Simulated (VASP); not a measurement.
Runs of VASP 6.6.1 on MnO2. The structure is trigonal, space group P-3m1 (No. 164). Conventional cell: a = 2.857 Å, b = 2.857 Å, c = 4.601 Å, α = 90.00°, β = 90.00°, γ = 120.00°. Mn (site symmetry -3m) has 6 O at 1.90 Å within 2.5 Å. O (site symmetry 3m) has 3 Mn at 1.90 Å and 3 O at 2.51 Å within 2.6 Å. 

```csv
fixed moment (μB),k mesh for the DOS,occupations for the DOS,pressure (GPa),moment (μB),largest force (eV/Å)
2.7,-,-,-9.8,2.70,0.62
3.9,-,-,5.3,3.90,0.09
3.45,-,-,-1.7,3.45,0.15
-,17 × 17 × 9,tetrahedron,-,(a),-
```

Alike in all rows: task single point; level LDA; potentials or basis VASP PAW LDA potentials, release 64 (Mn_pv, O); spin collinear, ferromagnetic start; cell as given; k mesh 11 × 11 × 6; cutoff (eV) 520; smearing fermi-dirac 0.03 eV.

Task: Estimate the missing entries.

Result: (a) 3.00.

Caveats: a cell with one magnetic atom can't hold antiferromagnetic order, which such compounds often take; the total moment is fixed, so each spin has its own Fermi level and the state may be an excited one (at least some runs); the cell stands under tension (at least some runs); the stress differs along the axes, from -2 to 9 GPa (at least some runs).

Timing: 4 timed runs behind this (inputs of 3 atoms) needed 60 s to 2 min of wall time each, on one MPI rank of Intel Xeon Platinum 8488C (Sapphire Rapids). Launch command: `mpirun -np 1 vasp_std > vasp.out`. The hosts were shared with other jobs, which can slow a run.
